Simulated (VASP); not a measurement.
Here is a VASP 6.6.1 calculation.

The input INCAR:

```
SYSTEM = Re
PREC = Accurate
ENCUT = 600
EDIFF = 1E-6
ISMEAR = 0
SIGMA = 0.012
LREAL = .False.
LASPH = .True.
NELM = 120
ALGO = Normal
ISIF = 2
LWAVE = .False.
LCHARG = .False.
GGA = PE
NBANDS = 14
GGA_COMPAT = .False.
```

Contents of KPOINTS:

```
Automatic mesh
0
Gamma
  11 11 6
  0 0 0
```

File POSCAR:

```
Re
1.0
    2.7608000000      0.0000000000      0.0000000000
   -1.3804000000      2.3909229348      0.0000000000
    0.0000000000      0.0000000000      4.4582000000
Re
2
Direct
    0.6666666667      0.3333333333      0.7500000000
    0.3333333333      0.6666666667      0.2500000000
```

Potentials or basis: VASP PAW PBE potentials, release 64 (Re).

Run with:

```console
$ cat potpaw_PBE.64/Re/POTCAR > POTCAR
$ mpirun -np 1 vasp_std > vasp.out
```

Task: Estimate the band gap on the k mesh.

Result: Zero (bands 7 and 8 overlap by 3.05 eV).

Task: What does it give for the pressure?

Result: 5.5 GPa.

Stress tensor (GPa, compression positive):
```
5.87 0.00 0.00
0.00 5.87 0.00
0.00 0.00 4.89
```

Caveat: the cell stands under pressure; spin-orbit coupling is left out, which moves the levels of the heavy elements.

Run time: the PBE single point behind this (2 atoms in its input) took 24 s of wall time on one MPI rank of Intel Xeon Platinum 8375C (Ice Lake). The host was shared with other jobs.
